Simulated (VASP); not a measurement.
# Cd2S (P6/mmm) in VASP: relaxation of cell and atoms with PBE

Aim: the relaxation of cell and atoms of Cd2S with PBE.

All numbers are computed with VASP 6.6.1; they aren't measurements. Logs are shortened: lines on timing, memory, paths and dates and some standing lists are left out, and cuts for length are marked.

### Step 1. The cell of the first run

It takes space group P6/mmm (No. 191, hexagonal). Conventional cell: a = 4.366 Å, b = 4.366 Å, c = 4.567 Å, α = 90.00°, β = 90.00°, γ = 120.00°. Within 3.5 Å of Cd (site symmetry -6m2) lie 3 Cd at 2.52 Å and 6 S at 3.40 Å. Within 4.6 Å of S (site symmetry 6/mmm) lie 12 Cd at 3.40 Å and 8 S at 4.37 to 4.57 Å.

The cell was generated, and may not be a known phase.

### Step 2. Relaxation of cell and atoms, PBE

INCAR

```
PREC = Accurate
ENCUT = 500
EDIFF = 1E-7
ISMEAR = 0
SIGMA = 0.2
LREAL = False
LASPH = True
NELM = 120
ALGO = Normal
ISIF = 3
LWAVE = False
LCHARG = False
GGA = PE
IBRION = 2
NSW = 36
EDIFFG = -0.08
GGA_COMPAT = False
NELMIN = 4
```

KPOINTS

```
regular mesh
0
Gamma
  5 5 4
```

POSCAR

```
Cd2S
1.0
    4.3663303100      0.0000000000      0.0000000000
   -2.1831651500      3.7813529700      0.0000000000
    0.0000000000      0.0000000000      4.5668147900
Cd S
2 1
Direct
    0.3333333300      0.6666666700      0.5000000000
    0.6666666700      0.3333333300      0.5000000000
    0.0000000000      0.0000000000      0.0000000000
```

Potentials or basis: VASP PAW PBE potentials, release 64 (Cd, S).

On the command line:

```console
$ cat potpaw_PBE.64/Cd/POTCAR potpaw_PBE.64/S/POTCAR > POTCAR
$ mpirun -np 1 vasp_std > vasp.out
```

OUTCAR:

```text
PREC = Accurate
   ENCUT = 500
   EDIFF = 1E-7
   ISMEAR = 0
   LREAL = False
   LASPH = True
   NELM = 120
   ISIF = 3
   GGA = PE
   IBRION = 2
   NSW = 36
   EDIFFG = -0.08
   NELMIN = 4

 ion  position               nearest neighbor table
   1  0.333  0.667  0.500-   2 2.52   2 2.52   2 2.52
   2  0.667  0.333  0.500-   1 2.52   1 2.52   1 2.52
   3  0.000  0.000  0.000-

  LATTYP: Found a hexagonal cell.
 ALAT       =     4.3663303100
 C/A-ratio  =     1.0459160132

  Lattice vectors:

 A1 = (   4.3663303100,   0.0000000000,   0.0000000000)
 A2 = (  -2.1831651500,   3.7813529700,   0.0000000000)
 A3 = (   0.0000000000,   0.0000000000,   4.5668147900)

Analysis of symmetry for initial positions (statically):
=====================================================================
 Subroutine PRICEL returns:
 Original cell was already a primitive cell.

 Routine SETGRP: Setting up the symmetry group for a
 hexagonal supercell.

 Subroutine GETGRP returns: Found 24 space group operations
 (whereof 24 operations were pure point group operations)
 out of a pool of 24 trial point group operations.

The static configuration has the point symmetry D_6h.

Analysis of symmetry for dynamics (positions and initial velocities):
=====================================================================
 Subroutine PRICEL returns:
 Original cell was already a primitive cell.

 Routine SETGRP: Setting up the symmetry group for a
 hexagonal supercell.

 Subroutine GETGRP returns: Found 24 space group operations
 (whereof 24 operations were pure point group operations)
 out of a pool of 24 trial point group operations.

The dynamic configuration has the point symmetry D_6h.

 Subroutine INISYM returns: Found 24 space group operations
 (whereof 24 operations are pure point group operations),
 and found     1 'primitive' translations

----------------------------------------------------------------------------------------

                                     Primitive cell

  volume of cell :      75.4010

  direct lattice vectors                    reciprocal lattice vectors
     4.366330310  0.000000000  0.000000000     0.229025275  0.132227804  0.000000000
    -2.183165150  3.781352970  0.000000000     0.000000000  0.264455608  0.000000000
     0.000000000  0.000000000  4.566814790     0.000000000  0.000000000  0.218971000

  length of vectors
     4.366330310  4.366330308  4.566814790     0.264455608  0.264455608  0.218971000

  position of ions in fractional coordinates (direct lattice)
     0.333333330  0.666666670  0.500000000
     0.666666670  0.333333330  0.500000000
     0.000000000  0.000000000  0.000000000

  ion indices of the primitive-cell ions
   primitive index   ion index
                 1           1
                 2           2
                 3           3

----------------------------------------------------------------------------------------

 KPOINTS: regular mesh

Automatic generation of k-mesh.
 Grid dimensions read from file:
 generate k-points for:    5    5    4

 Generating k-lattice:

  Cartesian coordinates                     Fractional coordinates (reciprocal lattice)
     0.045805055  0.026445561  0.000000000     0.200000000  0.000000000  0.000000000
     0.000000000  0.052891122  0.000000000     0.000000000  0.200000000  0.000000000
     0.000000000  0.000000000  0.054742750     0.000000000  0.000000000  0.250000000

  Length of vectors
     0.052891122  0.052891122  0.054742750

  Shift w.r.t. Gamma in fractional coordinates (k-lattice)
     0.000000000  0.000000000  0.000000000

 Subroutine IBZKPT returns following result:
 ===========================================

 Found     15 irreducible k-points:

 Following reciprocal coordinates:
            Coordinates               Weight
  0.000000  0.000000  0.000000      1.000000
  0.200000  0.000000  0.000000      6.000000
  0.400000  0.000000  0.000000      6.000000
  0.200000  0.200000  0.000000      6.000000
  0.400000  0.200000  0.000000      6.000000
  0.000000  0.000000  0.250000      2.000000
  0.200000  0.000000  0.250000     12.000000
  0.400000  0.000000  0.250000     12.000000
  0.200000  0.200000  0.250000     12.000000
  0.400000  0.200000  0.250000     12.000000
  0.000000  0.000000  0.500000      1.000000
  0.200000  0.000000  0.500000      6.000000
  0.400000  0.000000  0.500000      6.000000
  0.200000  0.200000  0.500000      6.000000
  0.400000  0.200000  0.500000      6.000000
   k-points           NKPTS =     15   k-points in BZ     NKDIM =     15   number of bands    NBANDS=     19
   number of dos      NEDOS =    301   number of ions     NIONS =      3
   total plane-waves  NPLWV =  36864
   dimension x,y,z NGX =    32 NGY =   32 NGZ =   36
   dimension x,y,z NGXF=    64 NGYF=   64 NGZF=   72
   ions per type =               2   1
   NGX,Y,Z   is equivalent  to a cutoff of  12.18, 12.18, 13.11 a.u.
   NGXF,Y,Z  is equivalent  to a cutoff of  24.37, 24.37, 26.21 a.u.
 SYSTEM =  unknown system
   PREC   = accura    normal or accurate (medium, high low for compatibility)
   ISTART =      0    job   : 0-new  1-cont  2-samecut
   ICHARG =      2    charge: 1-file 2-atom 10-const
   ISPIN  =      1    spin polarized calculation?
   LNONCOLLINEAR =      F non collinear calculations
   LSORBIT =      F    spin-orbit coupling
   LASPH  =      T    aspherical Exc in radial PAW
   ENCUT  =  500.0 eV  36.75 Ry    6.06 a.u.   7.96  7.96  8.33*2*pi/ulx,y,z
   NELM   =    120;   NELMIN=  4; NELMDL= -5     # of ELM steps
   EDIFF  = 0.1E-06   stopping-criterion for ELM
   LREAL  =      F    real-space projection
   EDIFFG = -.8E-01   stopping-criterion for IOM
   NSW    =     36    number of steps for IOM
   IBRION =      2    ionic relax: 0-MD 1-quasi-New 2-CG
   NFREE  =      1    steps in history (QN), initial steepest desc. (CG)
   ISIF   =      3    stress and relaxation
   ISYM   =      2    0-nonsym 1-usesym 2-fastsym
   POTIM  = 0.5000    time-step for ionic-motion
   TEBEG  =    0.0;   TEEND  =   0.0 temperature during run
   PSTRESS=    0.0 pullay stress
   NELECT =      30.0000    total number of electrons
   NUPDOWN=      -1.0000    fix difference up-down
   EMIN   =  10.00;   EMAX   =-10.00  energy-range for DOS
   EFERMI =   0.00;   METHOD = LEGACY
   ISMEAR =     0;   SIGMA  =   0.20  broadening in eV -4-tet -1-fermi 0-gaus
   EFERMI_NEDOS =   21; number of points for ismear=-14 and -15
   IALGO  =     38    algorithm
   IMIX   =      4    mixing-type and parameters
     AMIX     =   0.40;   BMIX     =  1.00
     AMIX_MAG =   1.60;   BMIX_MAG =  1.00
  volume/ion in A,a.u.               =      25.13       169.61
  Fermi-wavevector in a.u.,A,eV,Ry     =   1.204082  2.275386 19.725920  1.449814
  Thomas-Fermi vector in A             =   2.339818
   LORBIT       =      0    0 simple, 1 ext, 2 COOP (PROOUT), +10 PAW based schemes
   GGA     = PE    functional components
   LHFCALC =     F    Hartree Fock is set to
   AEXX    =    0.0000 exact exchange contribution
   IVDW    =     0    specifies the selected vdW correction
   LEPSILON=     F    determine dielectric tensor
   LRPA    =     F    only Hartree local field effects (RPA)
 conjugate gradient relaxation of ions
 non-spin polarized calculation
 Gauss-broadening in eV      SIGMA  =   0.20
  energy-cutoff  :      500.00
  volume of cell :       75.40
 maximum number of plane-waves:      1934
 NGX is ok and might be reduce to    32

--------------------------------------- Ionic step        1  -------------------------------------------

 number of electron      29.9999992 magnetization

 Free energy of the ion-electron system (eV)
  ---------------------------------------------------
  ext. energy  EPLUGINS =         0.00000000
  ---------------------------------------------------
  free energy    TOTEN  =        -3.97215874 eV

  energy without entropy =       -3.93449397  energy(sigma->0) =       -3.95332636

------------------------ aborting loop because EDIFF is reached ----------------------------------------

  FORCE on cell =-STRESS in cart. coord.  units (eV):
  Direction    XX          YY          ZZ          XY          YZ          ZX
  --------------------------------------------------------------------------------------
  -------------------------------------------------------------------------------------
  Total        5.4660730      5.4660730     -4.1856705      0.0000000     -0.0000000     -0.0000000
  in kB      116.1472154    116.1472154    -88.9402648      0.0000002     -0.0000000     -0.0000000
  external PRESSURE =      47.7847220 kB  Pullay stress =       0.0000000 kB
[... 207 lines left out ...]
  energy  without entropy=       -4.5846085684  energy(sigma->0) =       -4.60724548

--------------------------------------- Ionic step        7  -------------------------------------------

 number of electron      30.0000006 magnetization

 E-fermi :   2.2256     XC(G=0):  -9.9904

 val. band max:        2.2110705757   @ k =   0.4000   0.2000   0.2500
 cond. band min:       2.2919494163   @ k =   0.2000   0.2000   0.2500
 fundamental gap:      0.0808788405
 Fermi energy:         2.2255936570

 k-point     1 :       0.0000    0.0000    0.0000
  band No.  band energies     occupation
      1      -9.9776      2.00000
      2      -6.9065      2.00000
      3      -6.6694      2.00000
      4      -6.6694      2.00000
      5      -6.5102      2.00000
      6      -6.5102      2.00000
[... 11 lines left out ...]
     18       5.9043      0.00000
     19       8.7956      0.00000
[... 377 lines left out ...]
  energy  without entropy=       -4.6587943958  energy(sigma->0) =       -4.68706305

--------------------------------------- Ionic step        9  -------------------------------------------

 number of electron      30.0000008 magnetization

 Free energy of the ion-electron system (eV)
  ---------------------------------------------------
  ext. energy  EPLUGINS =         0.00000000
  ---------------------------------------------------
  free energy    TOTEN  =        -4.72906481 eV

  energy without entropy =       -4.67662591  energy(sigma->0) =       -4.70284536

 E-fermi :   2.3407     XC(G=0): -10.0269

 val. band max:        2.2635153506   @ k =   0.2000   0.2000   0.5000
 cond. band min:       2.3642180418   @ k =   0.2000   0.2000   0.2500
 fundamental gap:      0.1007026912
 Fermi energy:         2.3407433249

 k-point     1 :       0.0000    0.0000    0.0000
  band No.  band energies     occupation
      1      -9.9616      2.00000
      2      -6.8252      2.00000
      3      -6.5802      2.00000
      4      -6.5802      2.00000
      5      -6.4169      2.00000
      6      -6.4169      2.00000
[... 11 lines left out ...]
     18       5.4921      0.00000
     19       9.2704      0.00000
[... 336 lines left out ...]
  FREE ENERGIE OF THE ION-ELECTRON SYSTEM (eV)
  ---------------------------------------------------
  free  energy   TOTEN  =        -4.7290648146 eV

  energy  without entropy=       -4.6766259116  energy(sigma->0) =       -4.70284536

 reached required accuracy - stopping structural energy minimisation
```

Wall time 95 s (1 thread of Intel Xeon 8481C, shared host); peak memory 0.2 GiB.

What came out:

* Free energy: -4.7291 eV
* Relaxed volume: 23.71 Å³/atom
* Relaxed cell: a = 4.747 Å, b = 4.747 Å, c = 3.646 Å, α = 90.00°, β = 90.00°, γ = 120.00°
* Space group after relaxing (to 0.1 Å): P6/mmm (No. 191)
* Energy gained by relaxing: 252.3 meV/atom
* Ionic steps: 9
* Pressure after relaxing: 0.0 GPa
* Band gap on the k mesh: zero (bands 15 and 16 overlap by 1.00 eV)

Stress tensor (GPa, compression positive):
```
-0.08  0.00  0.00
 0.00 -0.08  0.00
 0.00  0.00  0.02
```

The path:
```csv
step,energy change (eV),largest force (eV/Å),pressure (GPa),volume (Å³)
1,0.0000,0.0000,4.78,75.40
2,-0.5552,0.0000,-3.04,83.23
3,-0.5551,0.0000,-3.01,83.19
4,-0.6740,0.0000,-1.76,78.04
5,-0.7329,0.0000,-0.10,73.32
6,-0.6577,0.0000,5.29,64.17
7,-0.7422,0.0000,0.72,71.41
8,-0.7432,0.0000,1.09,70.64
9,-0.7569,0.0000,-0.05,71.14
```

Final structure:
```yaml
crystal:
  lattice:
    - [4.74658, 0.00000, 0.00000]
    - [-2.37329, 4.11066, 0.00000]
    - [0.00000, 0.00000, 3.64618]
  atoms:
    - { symbol: Cd, position: [0.33333, 0.66667, 0.50000] }
    - { symbol: Cd, position: [0.66667, 0.33333, 0.50000] }
    - { symbol: S, position: [0.00000, 0.00000, 0.00000] }
```

Levels at points of the mesh, in eV from the Fermi level:
```csv
k point,band 13,band 14,band 15,band 16,band 17,band 18
"(0.00, 0.00, 0.00)",-1.96,-1.96,-0.89,2.08,2.08,3.15
"(0.00, 0.00, 0.50)",-1.47,-1.47,0.13,0.23,4.13,4.13
```

Caveat: a cell axis changed by over 15 % at a fixed basis, so the end point is rough.

The gap in the log of VASP goes by the Fermi energy; the results here count the filled bands.